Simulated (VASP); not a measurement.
A run of VASP 6.6.1 is set up as follows.

Contents of INCAR:

```
SYSTEM = LiNbO3
  PREC = Accurate
  ENCUT = 520
  EDIFF = 1E-6
  ISMEAR = 0
  SIGMA = 0.05
  LREAL = Auto
  LASPH = .True.
  NELM = 100
  ALGO = Normal
  ISIF = 2
  LWAVE = .False.
  LCHARG = .False.
  ISYM = 0
  NBANDS = 84
```

KPOINTS

```
Automatic mesh
0
Gamma
  5 5 3
  0 0 0
```

POSCAR

```
LiNbO3
1.0
   -5.1456823027      0.0000000000      0.0000000000
   -2.5728411514     -4.4562915940      0.0000000000
   -2.5728411514     -1.4854305313     15.2395853001
Li Nb O
4 4 12
Direct
    0.4246732317      0.4246732317      0.4759803050
    0.8590546482      0.8590546482      0.1728360554
    0.2065639353      0.2065639353      0.1303081942
    0.7721825187      0.7721825187      0.4334524438
    0.4891211760      0.4891211760      0.2826364721
    1.0547397594      1.0547397594      0.5857807217
    0.1421159910      0.1421159910      0.3236520271
    0.5764974075      0.5764974075      0.0205077775
    0.6036144919      0.8672248897      0.0717341064
    0.1692330754      0.4328434732      0.3748783560
    0.2074265120      0.6036144919      0.0717341064
    0.7730450955      0.1692330754      0.3748783560
    0.8672248897      0.2074265120      0.0717341064
    0.4328434732      0.7730450955      0.3748783560
    1.0276226750      0.7640122772      0.5345543928
    0.4620040916      0.1983936938      0.2314101432
    0.4238106549      1.0276226750      0.5345543928
    0.8581920715      0.4620040916      0.2314101432
    0.7640122772      0.4238106549      0.5345543928
    0.1983936938      0.8581920715      0.2314101432
```

Potentials or basis: VASP PAW LDA potentials, release 64 (Li_sv, Nb_sv, O).

Launch:

```sh
$ cat potpaw_LDA.64/Li_sv/POTCAR potpaw_LDA.64/Nb_sv/POTCAR potpaw_LDA.64/O/POTCAR > POTCAR
$ mpirun -np 1 vasp_std > vasp.out
```

**Question.** Predict the largest force.

**Answer.** 5.634 eV/Å.

**Question.** Predict the band gap on the k mesh.

**Answer.** 0.39 eV (least direct gap 0.57 eV).

Forces on the atoms (eV/Å):
```
Li   0.001  0.001 -0.056
Li   0.000  0.000 -0.455
Li  -0.001 -0.001  0.054
Li   0.002  0.001  0.456
Nb   0.000  0.001  0.008
Nb   0.001  0.000 -5.634
Nb   0.001  0.001 -0.008
Nb   0.001  0.001  5.633
O    2.353  2.284 -1.736
O   -0.037 -0.042  0.024
O   -3.154  0.897 -1.738
O    0.054 -0.009  0.022
O    0.802 -3.180 -1.738
O   -0.019  0.050  0.025
O   -2.353 -2.286  1.737
O    0.036  0.043 -0.023
O    3.153 -0.896  1.737
O   -0.056  0.007 -0.023
O   -0.802  3.180  1.736
O    0.020 -0.052 -0.022
```

Caveat: the cell differs from its parent crystal (the distance across one plane changed); semilocal functionals underestimate gaps, and a narrow one can read as zero; forces of over 1 eV/Å act on the atoms, so gaps and moduli don't describe the material at rest. A k mesh can miss the band edges.

The LDA single point behind this (20 atoms in its input) took 79 min of wall time on one MPI rank of virtual AMD Turin. The host was shared with other jobs.
